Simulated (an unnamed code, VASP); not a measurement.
# Two plane-wave programs on HgTe

The input INCAR:

```
ALGO = Normal
EDIFF = 1E-6
ENCUT = 520
GGA = PE
ISIF = 2
ISMEAR = -1
LASPH = True
LCHARG = False
LREAL = False
LWAVE = False
NBANDS = 16
NELM = 60
PREC = Accurate
SIGMA = 0.02
```

KPOINTS

```
k-points
0
Gamma
  6 6 6
```

The input POSCAR:

```
HgTe
1.0
    0.0000000000      3.4519712026      3.4519712026
    3.4519712026      0.0000000000      3.4519712026
    3.4519712026      3.4519712026      0.0000000000
Hg Te
1 1
Direct
    0.0000000000      0.0000000000      0.0000000000
    0.2500000000      0.2500000000      0.2500000000
```

Input for the unnamed code:

```yaml
crystal:
  lattice:
    - [0.0, 3.4519712026, 3.4519712026]
    - [3.4519712026, 0.0, 3.4519712026]
    - [3.4519712026, 3.4519712026, 0.0]
  atoms:
    - { symbol: Hg, position: [0.0, 0.0, 0.0] }
    - { symbol: Te, position: [0.25, 0.25, 0.25] }
kpoints:
  mp_grid: { grid: [6, 6, 6] }
  band_path:
    path:
      - [0.0, 0.0, 0.0]
      - [-0.5, -0.5, 0.0]
      - [-0.375, -0.375, 0.25]
      - [-0.375, 0.0, 0.375]
      - [0.0, 0.0, 0.5]
      - [-0.5, -0.25, 0.25]
    npoints: 1
hamiltonian:
  xc: pbe
scf:
  occupations: { method: fermi_dirac, width: 0.02 }
  n_extra_bands: 4
output:
  forces: true
  stress: true
  eigenvalues: true
```

Change from the starting cell: hydrostatic strain +5.0%.

Alike in both runs: task single point; functional PBE; k mesh 6 × 6 × 6; occupations fermi-dirac, width 0.02 eV; no spin polarisation.

```csv
,VASP,unnamed code
version,VASP 6.6.1,unnamed code
potentials or method,"VASP PAW PBE potentials, release 64 (Hg, Te)","plane waves, PAW"
plane-wave cutoff (eV),520,420
valence electrons in the cell,18,36
```

|  | VASP | unnamed code | unnamed code less VASP |
| --- | --- | --- | --- |
| pressure (GPa) | -2.8 | -2.8 | -0.02 |

The functional is the same, so the differences come from potentials, cutoffs and numerics. VASP's potentials hold 18 valence electrons a cell and the unnamed code's 36, so a difference there can come from the potentials and not from the codes.

Neither program's run includes spin-orbit coupling.
